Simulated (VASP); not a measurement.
# Sn5PbS6 (P4/mmm) in VASP: single point with PBE

Aim: the single point of Sn5PbS6 with PBE.

Everything below comes from runs of VASP 6.6.1. Logs are shortened: lines on timing, memory, paths and dates and some standing lists are left out, and cuts for length are marked.

### 1 The cell of the first run

It takes space group P4/mmm (No. 123, tetragonal). Conventional cell: a = 4.155 Å, b = 4.155 Å, c = 17.632 Å, α = 90.00°, β = 90.00°, γ = 90.00°. Sn (site symmetry 4mm) has 6 S at 2.89 to 2.94 Å within 3.8 Å. Sn (site symmetry 4mm) has 6 S at 2.91 to 2.97 Å within 3.8 Å. Sn (site symmetry 4/mmm) has 6 S at 2.93 to 2.94 Å within 3.9 Å. Pb (site symmetry 4/mmm) has 6 S at 2.94 to 3.01 Å within 3.9 Å. Within 3.8 Å of S (site symmetry 4mm) lie 5 Sn at 2.89 to 2.94 Å and 1 Pb at 3.01 Å. S (site symmetry 4/mmm) has 4 Pb at 2.94 Å and 2 Sn at 2.97 Å within 3.9 Å. S (site symmetry 4mm) has 6 Sn at 2.91 to 2.94 Å within 3.8 Å. Within 3.9 Å of S (site symmetry 4/mmm) lie 6 Sn at 2.92 to 2.94 Å.

### 2 Single point, PBE

INCAR

```
PREC = Accurate
ENCUT = 520
EDIFF = 1E-6
ISMEAR = 0
SIGMA = 0.02
LREAL = False
LASPH = True
NELM = 80
ALGO = Normal
ISIF = 2
LWAVE = False
LCHARG = True
GGA = PE
LELF = True
LVHAR = True
NBANDS = 72
```

KPOINTS

```
Automatic mesh
0
Gamma
  8 8 2
```

POSCAR

```
Sn5PbS6
1.0
    4.1551002000      0.0000000000      0.0000000000
    0.0000000000      4.1551002000      0.0000000000
    0.0000000000      0.0000000000     17.6315768000
Sn Pb S
5 1 6
Direct
    0.0000000000      0.0000000000      0.6658470000
    0.5000000000      0.5000000000      0.8314160000
    0.5000000000      0.5000000000      0.1685840000
    0.0000000000      0.0000000000      0.3341530000
    0.5000000000      0.5000000000      0.5000000000
    0.0000000000      0.0000000000      0.0000000000
    0.0000000000      0.0000000000      0.8294910000
    0.5000000000      0.5000000000      0.0000000000
    0.0000000000      0.0000000000      0.1705090000
    0.5000000000      0.5000000000      0.3336360000
    0.0000000000      0.0000000000      0.5000000000
    0.5000000000      0.5000000000      0.6663640000
```

Potentials or basis: VASP PAW PBE potentials, release 64 (Sn_d, Pb_d, S).

Run with:

```console
$ cat potpaw_PBE.64/Sn_d/POTCAR potpaw_PBE.64/Pb_d/POTCAR potpaw_PBE.64/S/POTCAR > POTCAR
$ mpirun -np 1 vasp_std > vasp.out
```

OUTCAR:

```text
PREC = Accurate
   ENCUT = 520
   EDIFF = 1E-6
   ISMEAR = 0
   LREAL = False
   LASPH = True
   NELM = 80
   ISIF = 2
   GGA = PE

 ion  position               nearest neighbor table
   1  0.000  0.000  0.666-   7 2.89  11 2.92  12 2.94  12 2.94  12 2.94  12 2.94
   2  0.500  0.500  0.831-  12 2.91   7 2.94   7 2.94   7 2.94   7 2.94   8 2.97
   3  0.500  0.500  0.169-  10 2.91   9 2.94   9 2.94   9 2.94   9 2.94   8 2.97
   4  0.000  0.000  0.334-   9 2.89  11 2.92  10 2.94  10 2.94  10 2.94  10 2.94
   5  0.500  0.500  0.500-  10 2.93  12 2.93  11 2.94  11 2.94  11 2.94  11 2.94
   6  0.000  0.000  0.000-   8 2.94   8 2.94   8 2.94   8 2.94   9 3.01   7 3.01
   7  0.000  0.000  0.829-   1 2.89   2 2.94   2 2.94   2 2.94   2 2.94   6 3.01
   8  0.500  0.500  0.000-   6 2.94   6 2.94   6 2.94   6 2.94   2 2.97   3 2.97
   9  0.000  0.000  0.171-   4 2.89   3 2.94   3 2.94   3 2.94   3 2.94   6 3.01
  10  0.500  0.500  0.334-   3 2.91   5 2.93   4 2.94   4 2.94   4 2.94   4 2.94
  11  0.000  0.000  0.500-   1 2.92   4 2.92   5 2.94   5 2.94   5 2.94   5 2.94
  12  0.500  0.500  0.666-   2 2.91   5 2.93   1 2.94   1 2.94   1 2.94   1 2.94

  LATTYP: Found a simple tetragonal cell.
 ALAT       =     4.1551002000
 C/A-ratio  =     4.2433577895

  Lattice vectors:

 A1 = (   4.1551002000,   0.0000000000,   0.0000000000)
 A2 = (   0.0000000000,   4.1551002000,   0.0000000000)
 A3 = (   0.0000000000,   0.0000000000,  17.6315768000)

Analysis of symmetry for initial positions (statically):
=====================================================================
 Subroutine PRICEL returns:
 Original cell was already a primitive cell.

 Routine SETGRP: Setting up the symmetry group for a
 simple tetragonal supercell.

 Subroutine GETGRP returns: Found 16 space group operations
 (whereof 16 operations were pure point group operations)
 out of a pool of 16 trial point group operations.

The static configuration has the point symmetry D_4h.

Analysis of symmetry for dynamics (positions and initial velocities):
=====================================================================
 Subroutine PRICEL returns:
 Original cell was already a primitive cell.

 Routine SETGRP: Setting up the symmetry group for a
 simple tetragonal supercell.

 Subroutine GETGRP returns: Found 16 space group operations
 (whereof 16 operations were pure point group operations)
 out of a pool of 16 trial point group operations.

The dynamic configuration has the point symmetry D_4h.

 Subroutine INISYM returns: Found 16 space group operations
 (whereof 16 operations are pure point group operations),
 and found     1 'primitive' translations

----------------------------------------------------------------------------------------

                                     Primitive cell

  volume of cell :     304.4067

  direct lattice vectors                    reciprocal lattice vectors
     4.155100200  0.000000000  0.000000000     0.240668083  0.000000000  0.000000000
     0.000000000  4.155100200  0.000000000     0.000000000  0.240668083  0.000000000
     0.000000000  0.000000000 17.631576800     0.000000000  0.000000000  0.056716425

  length of vectors
     4.155100200  4.155100200 17.631576800     0.240668083  0.240668083  0.056716425

  position of ions in fractional coordinates (direct lattice)
     0.000000000  0.000000000  0.665847000
     0.500000000  0.500000000  0.831416000
     0.500000000  0.500000000  0.168584000
     0.000000000  0.000000000  0.334153000
     0.500000000  0.500000000  0.500000000
     0.000000000  0.000000000  0.000000000
     0.000000000  0.000000000  0.829491000
     0.500000000  0.500000000  0.000000000
     0.000000000  0.000000000  0.170509000
     0.500000000  0.500000000  0.333636000
     0.000000000  0.000000000  0.500000000
     0.500000000  0.500000000  0.666364000

  ion indices of the primitive-cell ions
   primitive index   ion index
                 1           1
                 2           2
                 3           3
                 4           4
                 5           5
                 6           6
                 7           7
                 8           8
                 9           9
                10          10
                11          11
                12          12

----------------------------------------------------------------------------------------

 KPOINTS: Automatic mesh

Automatic generation of k-mesh.
 Grid dimensions read from file:
 generate k-points for:    8    8    2

 Generating k-lattice:

  Cartesian coordinates                     Fractional coordinates (reciprocal lattice)
     0.030083510  0.000000000  0.000000000     0.125000000  0.000000000  0.000000000
     0.000000000  0.030083510  0.000000000     0.000000000  0.125000000  0.000000000
     0.000000000  0.000000000  0.028358212     0.000000000  0.000000000  0.500000000

  Length of vectors
     0.030083510  0.030083510  0.028358212

  Shift w.r.t. Gamma in fractional coordinates (k-lattice)
     0.000000000  0.000000000  0.000000000

 Subroutine IBZKPT returns following result:
 ===========================================

 Found     30 irreducible k-points:

 Following reciprocal coordinates:
            Coordinates               Weight
  0.000000  0.000000  0.000000      1.000000
  0.125000  0.000000  0.000000      4.000000
  0.250000  0.000000  0.000000      4.000000
  0.375000  0.000000  0.000000      4.000000
  0.500000  0.000000  0.000000      2.000000
  0.125000  0.125000  0.000000      4.000000
[... 16 lines left out ...]
  0.375000  0.125000  0.500000      8.000000
  0.500000  0.125000  0.500000      4.000000
 [... further k-points ...]
   k-points           NKPTS =     30   k-points in BZ     NKDIM =     30   number of bands    NBANDS=     72
   number of dos      NEDOS =    301   number of ions     NIONS =     12
   total plane-waves  NPLWV = 143360
   dimension x,y,z NGX =    32 NGY =   32 NGZ =  140
   dimension x,y,z NGXF=    64 NGYF=   64 NGZF=  280
   ions per type =               5   1   6
   NGX,Y,Z   is equivalent  to a cutoff of  12.80, 12.80, 13.20 a.u.
   NGXF,Y,Z  is equivalent  to a cutoff of  25.61, 25.61, 26.40 a.u.
 SYSTEM =  unknown system
   PREC   = accura    normal or accurate (medium, high low for compatibility)
   ISTART =      0    job   : 0-new  1-cont  2-samecut
   ICHARG =      2    charge: 1-file 2-atom 10-const
   ISPIN  =      1    spin polarized calculation?
   LNONCOLLINEAR =      F non collinear calculations
   LSORBIT =      F    spin-orbit coupling
   LASPH  =      T    aspherical Exc in radial PAW
   ENCUT  =  520.0 eV  38.22 Ry    6.18 a.u.   7.73  7.73 32.78*2*pi/ulx,y,z
   NELM   =     80;   NELMIN=  2; NELMDL= -5     # of ELM steps
   EDIFF  = 0.1E-05   stopping-criterion for ELM
   LREAL  =      F    real-space projection
   EDIFFG = 0.1E-04   stopping-criterion for IOM
   NSW    =      0    number of steps for IOM
   IBRION =     -1    ionic relax: 0-MD 1-quasi-New 2-CG
   NFREE  =      0    steps in history (QN), initial steepest desc. (CG)
   ISIF   =      2    stress and relaxation
   ISYM   =      2    0-nonsym 1-usesym 2-fastsym
   POTIM  = 0.5000    time-step for ionic-motion
   TEBEG  =    0.0;   TEEND  =   0.0 temperature during run
   PSTRESS=    0.0 pullay stress
   NELECT =     120.0000    total number of electrons
   NUPDOWN=      -1.0000    fix difference up-down
   EMIN   =  10.00;   EMAX   =-10.00  energy-range for DOS
   EFERMI =   0.00;   METHOD = LEGACY
   ISMEAR =     0;   SIGMA  =   0.02  broadening in eV -4-tet -1-fermi 0-gaus
   EFERMI_NEDOS =   21; number of points for ismear=-14 and -15
   IALGO  =     38    algorithm
   IMIX   =      4    mixing-type and parameters
     AMIX     =   0.40;   BMIX     =  1.00
     AMIX_MAG =   1.60;   BMIX_MAG =  1.00
  volume/ion in A,a.u.               =      25.37       171.19
  Fermi-wavevector in a.u.,A,eV,Ry     =   1.200376  2.268381 19.604659  1.440902
  Thomas-Fermi vector in A             =   2.336213
   LORBIT       =      0    0 simple, 1 ext, 2 COOP (PROOUT), +10 PAW based schemes
   GGA     = PE    functional components
   LHFCALC =     F    Hartree Fock is set to
   AEXX    =    0.0000 exact exchange contribution
   IVDW    =     0    specifies the selected vdW correction
   LEPSILON=     F    determine dielectric tensor
   LRPA    =     F    only Hartree local field effects (RPA)
 non-spin polarized calculation
 Gauss-broadening in eV      SIGMA  =   0.02
  energy-cutoff  :      520.00
  volume of cell :      304.41
 maximum number of plane-waves:      8228
 NGX is ok and might be reduce to    32

 number of electron     119.9999949 magnetization

 Free energy of the ion-electron system (eV)
  ---------------------------------------------------
  ext. energy  EPLUGINS =         0.00000000
  ---------------------------------------------------
  free energy    TOTEN  =       -52.62987715 eV

  energy without entropy =      -52.62987715  energy(sigma->0) =      -52.62987715

 E-fermi :   6.4304     XC(G=0):  -9.6670

 val. band max:        6.2691334262   @ k =   0.5000   0.0000   0.5000
 cond. band min:       6.5229429064   @ k =   0.5000   0.0000   0.5000
 fundamental gap:      0.2538094802
 Fermi energy:         6.4303887003

 k-point     1 :       0.0000    0.0000    0.0000
  band No.  band energies     occupation
      1     -15.4981      2.00000
      2     -15.4931      2.00000
      3     -15.4798      2.00000
      4     -15.4796      2.00000
      5     -15.4796      2.00000
      6     -15.4795      2.00000
[... 64 lines left out ...]
     71      10.6244      0.00000
     72      10.8407      0.00000

 k-point     2 :       0.1250    0.0000    0.0000
  band No.  band energies     occupation
      1     -15.4965      2.00000
      2     -15.4909      2.00000
      3     -15.4803      2.00000
      4     -15.4795      2.00000
      5     -15.4785      2.00000
      6     -15.4785      2.00000
[... 64 lines left out ...]
     71      10.0214      0.00000
     72      10.1564      0.00000

 k-point     3 :       0.2500    0.0000    0.0000
  band No.  band energies     occupation
      1     -15.4938      2.00000
      2     -15.4845      2.00000
      3     -15.4816      2.00000
      4     -15.4793      2.00000
      5     -15.4793      2.00000
      6     -15.4770      2.00000
[... 1564 lines left out ...]
     71       9.2382      0.00000
     72       9.3421      0.00000

 k-point    24 :       0.5000    0.1250    0.5000
  band No.  band energies     occupation
      1     -15.4892      2.00000
      2     -15.4871      2.00000
      3     -15.4838      2.00000
      4     -15.4804      2.00000
      5     -15.4744      2.00000
      6     -15.4728      2.00000
[... 64 lines left out ...]
     71       8.8747      0.00000
     72       8.9155      0.00000

 [... further k-points ...]

------------------------ aborting loop because EDIFF is reached ----------------------------------------

  FORCE on cell =-STRESS in cart. coord.  units (eV):
  Direction    XX          YY          ZZ          XY          YZ          ZX
  --------------------------------------------------------------------------------------
  -------------------------------------------------------------------------------------
  Total       -0.1100747     -0.1100747     -0.1042821      0.0000000     -0.0000000     -0.0000000
  in kB       -0.5793538     -0.5793538     -0.5488661      0.0000000     -0.0000000     -0.0000000
  external PRESSURE =      -0.5691912 kB  Pullay stress =       0.0000000 kB

 VOLUME and BASIS-vectors are now :
 -----------------------------------------------------------------------------
  energy-cutoff  :      520.00
  volume of cell :      304.41
      direct lattice vectors                 reciprocal lattice vectors
     4.155100200  0.000000000  0.000000000     0.240668083  0.000000000  0.000000000
     0.000000000  4.155100200  0.000000000     0.000000000  0.240668083  0.000000000
     0.000000000  0.000000000 17.631576800     0.000000000  0.000000000  0.056716425

 POSITION                                       TOTAL-FORCE (eV/Angst)
 -----------------------------------------------------------------------------------
      0.00000      0.00000     11.73993         0.000000     -0.000000     -0.000610
      2.07755      2.07755     14.65918        -0.000000      0.000000      0.000897
      2.07755      2.07755      2.97240        -0.000000      0.000000     -0.000897
      0.00000      0.00000      5.89164         0.000000     -0.000000      0.000610
      2.07755      2.07755      8.81579         0.000000     -0.000000      0.000000
      0.00000      0.00000      0.00000         0.000000     -0.000000      0.000000
      0.00000      0.00000     14.62523         0.000000     -0.000000      0.001503
      2.07755      2.07755      0.00000         0.000000     -0.000000      0.000000
      0.00000      0.00000      3.00634         0.000000     -0.000000     -0.001503
      2.07755      2.07755      5.88253        -0.000000      0.000000      0.000268
      0.00000      0.00000      8.81579         0.000000     -0.000000      0.000000
      2.07755      2.07755     11.74905        -0.000000     -0.000000     -0.000268
 -----------------------------------------------------------------------------------
    total drift:                                0.000000     -0.000000      0.000000

  FREE ENERGIE OF THE ION-ELECTRON SYSTEM (eV)
  ---------------------------------------------------
  free  energy   TOTEN  =       -52.6298771549 eV

  energy  without entropy=      -52.6298771549  energy(sigma->0) =      -52.62987715
```

Run time: 17 min. Hardware: 1 thread of Intel Xeon Platinum 8259CL at 2.50GHz (Skylake/Cascade Lake), shared host; peak memory 0.7 GiB.

What came out:

* Free energy: -52.6299 eV
* Pressure: -0.1 GPa
* Band gap on the k mesh: 0.25 eV

Caveat: spin-orbit coupling is left out, which moves the levels of the heavy elements. A k mesh can miss the band edges.
